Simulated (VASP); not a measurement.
# Be2SeO2 (P3m1) in VASP: further runs, part 2 of 2

VASP 6.6.1. The steps go on from the part before.

## 3. Relaxation of cell and atoms, PBE

This run uses another cell than the first one, of 11.61 Å³/atom.

The input, INCAR:

```
SYSTEM = Be2SeO2
ALGO = Normal ; EDIFF = 1E-7
EDIFFG = -0.08 ; ENCUT = 600
GGA = PE ; GGA_COMPAT = .FALSE.
IBRION = 2 ; ISIF = 3
ISMEAR = 0 ; LASPH = .TRUE.
LCHARG = .FALSE. ; LREAL = .FALSE.
LWAVE = .FALSE. ; NELM = 120
NELMIN = 4 ; NSW = 36
PREC = Accurate ; SIGMA = 0.2
```

The input, KPOINTS:

```
k-points
0
G
  7 7 2
  0 0 0
```

The input, POSCAR:

```
Be2SeO2
1.0
    2.7500000000      0.0000000000      0.0000000000
   -1.3750000000      2.3815698600      0.0000000000
    0.0000000000      0.0000000000      8.8600000000
Be Se O
2 1 2
Direct
    0.6666666700      0.3333333300      0.2490000000
    0.3333333300      0.6666666700      0.0000000000
    0.3333333300      0.6666666700      0.7500000000
    0.6666666700      0.3333333300      0.4360000000
    0.3333333300      0.6666666700      0.1870000000
```

Potentials or basis: VASP PAW PBE potentials, release 64 (Be, Se, O).

Launch:

```bash
$ cat potpaw_PBE.64/Be/POTCAR potpaw_PBE.64/Se/POTCAR potpaw_PBE.64/O/POTCAR > POTCAR
$ mpirun -np 1 vasp_std > vasp.out
```

OUTCAR:

```text
SYSTEM = Be2SeO2
   EDIFF = 1E-7
   EDIFFG = -0.08
   ENCUT = 600
   GGA = PE
   IBRION = 2
   ISIF = 3
   ISMEAR = 0
   LASPH = .TRUE.
   LREAL = .FALSE.
   NELM = 120
   NELMIN = 4
   NSW = 36
   PREC = Accurate

 ion  position               nearest neighbor table
   1  0.667  0.333  0.249-   4 1.66   5 1.68   5 1.68   5 1.68
   2  0.333  0.667  0.000-   5 1.66   3 2.21
   3  0.333  0.667  0.750-   2 2.21
   4  0.667  0.333  0.436-   1 1.66
   5  0.333  0.667  0.187-   2 1.66   1 1.68   1 1.68   1 1.68

  LATTYP: Found a hexagonal cell.
 ALAT       =     2.7500000000
 C/A-ratio  =     3.2218181818

  Lattice vectors:

 A1 = (   2.7500000000,   0.0000000000,   0.0000000000)
 A2 = (  -1.3750000000,   2.3815698600,   0.0000000000)
 A3 = (   0.0000000000,   0.0000000000,   8.8600000000)

Analysis of symmetry for initial positions (statically):
=====================================================================
 Subroutine PRICEL returns:
 Original cell was already a primitive cell.

 Routine SETGRP: Setting up the symmetry group for a
 hexagonal supercell.

 Subroutine GETGRP returns: Found  6 space group operations
 (whereof  6 operations were pure point group operations)
 out of a pool of 24 trial point group operations.

The static configuration has the point symmetry C_3v.
[... 161 lines left out ...]

------------------------ aborting loop because EDIFF is reached ----------------------------------------

  FORCE on cell =-STRESS in cart. coord.  units (eV):
  Direction    XX          YY          ZZ          XY          YZ          ZX
  --------------------------------------------------------------------------------------
  -------------------------------------------------------------------------------------
  Total        2.2002250      2.2002250     -6.8632983     -0.0000000      0.0000000      0.0000000
  in kB       60.7502319     60.7502319   -189.5019650     -0.0000000      0.0000000      0.0000000
  external PRESSURE =     -22.6671671 kB  Pullay stress =       0.0000000 kB
[... 679 lines left out ...]
      2     -12.3806      2.00000
      3      -8.4831      2.00000
      4      -3.3118      2.00000
      5      -2.4688      2.00000
      6      -2.2877      2.00000
      7      -1.4242      2.00000
      8       0.0821      2.00000
      9       0.6801      2.00000
     10       1.8265      2.00000
     11       2.2002      2.00000
     12       2.8338      2.00000
     13       5.2015      0.00000
     14       6.7472      0.00000
     15      11.0480      0.00000

[... ionic steps 4 to 27 ...]

--------------------------------------- Ionic step       28  -------------------------------------------

 number of electron      21.9999995 magnetization

------------------------ aborting loop because EDIFF is reached ----------------------------------------
[... 73 lines left out ...]
--------------------------------------- Ionic step       30  -------------------------------------------

 number of electron      21.9999995 magnetization

 Free energy of the ion-electron system (eV)
  ---------------------------------------------------
  ext. energy  EPLUGINS =         0.00000000
  ---------------------------------------------------
  free energy    TOTEN  =       -25.37924271 eV

  energy without entropy =      -25.34480519  energy(sigma->0) =      -25.36202395

 E-fermi :   4.8819     XC(G=0): -10.4209

 val. band max:        4.8559613399   @ k =   0.4286   0.1429   0.5000
 cond. band min:       4.9777820672   @ k =   0.2857   0.2857   0.5000
 fundamental gap:      0.1218207272
 Fermi energy:         4.8818507955
[... 318 lines left out ...]
  FREE ENERGIE OF THE ION-ELECTRON SYSTEM (eV)
  ---------------------------------------------------
  free  energy   TOTEN  =       -25.3792427101 eV

  energy  without entropy=      -25.3448051868  energy(sigma->0) =      -25.36202395

 reached required accuracy - stopping structural energy minimisation
```

CONTCAR:

```text
Be2SeO2
   1.00000000000000
     2.8917742210432964   -0.0000000000000000   -0.0000000000000000
    -1.4458871105216482    2.5043499369652413   -0.0000000000000000
     0.0000000000000000    0.0000000000000000    7.5793302856257458
  Be              Se              O
     2     1     2
Direct
     0.6666666699999979    0.3333333300000021    0.2762786108762055
     0.3333333300000021    0.6666666699999979    0.9897627840908020
     0.3333333300000021    0.6666666699999979    0.6933287203101511
     0.6666666699999979    0.3333333300000021    0.4753988165407629
     0.3333333300000021    0.6666666699999979    0.1872310681820783

  0.00000000E+00  0.00000000E+00  0.00000000E+00
  0.00000000E+00  0.00000000E+00  0.00000000E+00
  0.00000000E+00  0.00000000E+00  0.00000000E+00
  0.00000000E+00  0.00000000E+00  0.00000000E+00
  0.00000000E+00  0.00000000E+00  0.00000000E+00
```

Run time: 7.8 min. Hardware: 1 thread of Intel Xeon (Emerald Rapids), shared host; peak memory 0.22 GiB.

What came out:

| Property | Result |
| --- | --- |
| Free energy | -25.3792 eV |
| Relaxed volume | 10.98 Å³/atom |
| Relaxed cell | a = 2.892 Å, b = 2.892 Å, c = 7.579 Å, α = 90.00°, β = 90.00°, γ = 120.00° |
| Space group after relaxing (to 0.1 Å) | P3m1 (No. 156) |
| Energy gained by relaxing | 198.2 meV/atom |
| Ionic steps | 30 |
| Pressure after relaxing | 0.0 GPa |
| Largest force after relaxing | 0.037 eV/Å |
| Band gap on the k mesh | zero (bands 11 and 12 overlap by 1.88 eV) |

Forces in eV/Å, atoms in the order of the input:
```
Be   0.000  0.000 -0.018
Be   0.000  0.000 -0.001
Se   0.000  0.000 -0.017
O    0.000  0.000  0.037
O    0.000  0.000 -0.002
```

Step by step:
```csv
step,energy change (eV),largest force (eV/Å),pressure (GPa),volume (Å³)
1,0.0000,2.3420,-2.27,58.03
2,-0.4486,2.8689,9.60,56.51
3,-0.5171,1.3189,5.11,56.89
4,-0.6453,0.8956,0.73,59.55
5,-0.6507,1.1052,-0.21,60.35
6,-0.6800,0.9839,-1.88,62.20
7,-0.6944,0.6944,-1.44,61.53
8,-0.7215,0.5046,-1.06,61.04
9,-0.7452,1.0534,0.12,59.99
10,-0.7555,0.9319,-0.14,59.84
11,-0.7793,0.6002,-0.88,59.38
12,-0.8037,0.2507,-2.10,58.47
13,-0.8386,0.9442,-3.57,56.68
14,-0.5751,3.3654,2.82,53.16
15,-0.8536,0.9685,-3.34,56.35
16,-0.9150,1.1088,-2.51,54.74
17,-0.9099,1.1044,-3.34,55.41
18,-0.9193,1.1146,-3.00,55.06
19,-0.9277,1.0243,-2.02,54.61
20,-0.9278,1.0337,-2.13,54.66
21,-0.9398,0.9588,-1.82,54.61
22,-0.9683,0.7056,-0.85,54.49
23,-0.9860,0.1870,1.47,54.24
24,-0.9872,0.2140,0.92,54.29
25,-0.9873,0.1932,0.99,54.29
26,-0.9882,0.1581,0.85,54.37
27,-0.9901,0.0845,0.42,54.63
28,-0.9898,0.1626,-0.39,55.14
29,-0.9907,0.0913,0.05,54.85
30,-0.9909,0.0374,0.01,54.89
```

Final structure:
```yaml
crystal:
  lattice:
    - [2.89177, 0.00000, 0.00000]
    - [-1.44589, 2.50435, 0.00000]
    - [0.00000, 0.00000, 7.57933]
  atoms:
    - { symbol: Be, position: [0.66667, 0.33333, 0.27628] }
    - { symbol: Be, position: [0.33333, 0.66667, 0.98976] }
    - { symbol: Se, position: [0.33333, 0.66667, 0.69333] }
    - { symbol: O, position: [0.66667, 0.33333, 0.47540] }
    - { symbol: O, position: [0.33333, 0.66667, 0.18723] }
```

Levels at points of the mesh, in eV from the Fermi level:
| k point | band 8 | band 9 | band 10 | band 11 | band 12 | band 13 | band 14 | band 15 |
| --- | --- | --- | --- | --- | --- | --- | --- | --- |
| (0.00, 0.00, 0.00) | -1.68 | -0.90 | -0.90 | 0.99 | 3.26 | 3.26 | 5.84 | 8.83 |
| (0.00, 0.00, 0.50) | -2.58 | -0.91 | -0.91 | 1.78 | 3.27 | 3.27 | 5.19 | 9.45 |

Caveat: the k points lie up to 0.41 Å⁻¹ apart in the final cell, too coarse for converged energies and pressures of a metal; the relaxation stopped at a loose force limit of 0.08 eV/Å, so its end isn't a converged minimum.

The gap in the log of VASP goes by the Fermi energy; the results here count the filled bands.